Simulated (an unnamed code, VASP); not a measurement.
**Two plane-wave programs on AgBr**

INCAR

```
  PREC = Accurate
  ENCUT = 500
  EDIFF = 1E-6
  ISMEAR = -1
  SIGMA = 0.02
  LREAL = False
  LASPH = True
  NELM = 120
  ALGO = Normal
  ISIF = 2
  LWAVE = False
  LCHARG = False
  GGA = PE
  NBANDS = 16
  GGA_COMPAT = False
```

KPOINTS

```
Automatic mesh
0
Gamma
  8 8 8
```

POSCAR

```
AgBr
1.0
    0.0000000000      2.9251319396      2.8927333264
    2.9251319396      0.0000000000      2.8927333264
    2.9251319396      2.9251319396      0.0000000000
Ag Br
1 1
Direct
    0.0000000000      0.0000000000      0.0000000000
    0.5000000000      0.5000000000      0.5000000000
```

Input for the unnamed code:

```yaml
crystal:
  lattice:
    - [0.0, 2.9251319396, 2.8927333264]
    - [2.9251319396, 0.0, 2.8927333264]
    - [2.9251319396, 2.9251319396, 0.0]
  atoms:
    - { symbol: Ag, position: [0.0, 0.0, 0.0] }
    - { symbol: Br, position: [0.5, 0.5, 0.5] }
kpoints:
  mp_grid: { grid: [8, 8, 8] }
  band_path:
    path:
      - [0.0, 0.0, 0.0]
      - [0.5, 0.0, 0.5]
      - [0.625, 0.25, 0.625]
      - [0.375, 0.375, 0.75]
      - [0.5, 0.5, 0.5]
      - [0.5, 0.25, 0.75]
      - [0.0, 0.0, 0.5]
    npoints: 1
hamiltonian:
  xc: pbe
scf:
  occupations: { method: fermi_dirac, width: 0.02 }
  n_extra_bands: 4
output:
  forces: true
  stress: true
  eigenvalues: true
```

Change from the starting cell: biaxial_xy strain +1.1%.

Alike in both runs: task single point; functional PBE; k mesh 8 × 8 × 8; occupations fermi-dirac, width 0.02 eV; no spin polarisation.

|  | VASP | unnamed code |
| --- | --- | --- |
| version | VASP 6.6.1 | unnamed code |
| potentials or method | VASP PAW PBE potentials, release 64 (Ag, Br) | plane waves, PAW |
| plane-wave cutoff (eV) | 500 | 420 |
| valence electrons in the cell | 18 | 26 |

The unnamed code gave:

```
pressure (GPa)                                                : 0.3
traceless stress, the component that is largest in VASP (GPa) : 0.17
```

Question: Estimate VASP's values.

Answer: Pressure (GPa): 0.2; traceless stress, the component that is largest in VASP (GPa): 0.17.

The functional is the same, so the differences come from potentials, cutoffs and numerics. VASP's potentials hold 18 valence electrons a cell and the unnamed code's 26, so a difference there can come from the potentials and not from the codes.

Cost of the runs:

|  | unnamed code | VASP |
| --- | --- | --- |
| wall time | 1.8 s | not given |
| run on | 4 threads | 1 core |
| processor | Arm Neoverse N1 | Intel Xeon 8259CL |
| launch command | `dft run input.yaml --threads 4 --pin off --max-ram 3686MiB --backend cpu --events-out ev --progress --plain --runs-dir out` | `mpirun -np 1 vasp_std > vasp.out` |

Each time is that of a single run on a host shared with other jobs, which can slow it. A run may also have computed things that aren't shown. The unnamed code was a development build. These times show the scale of the cost.
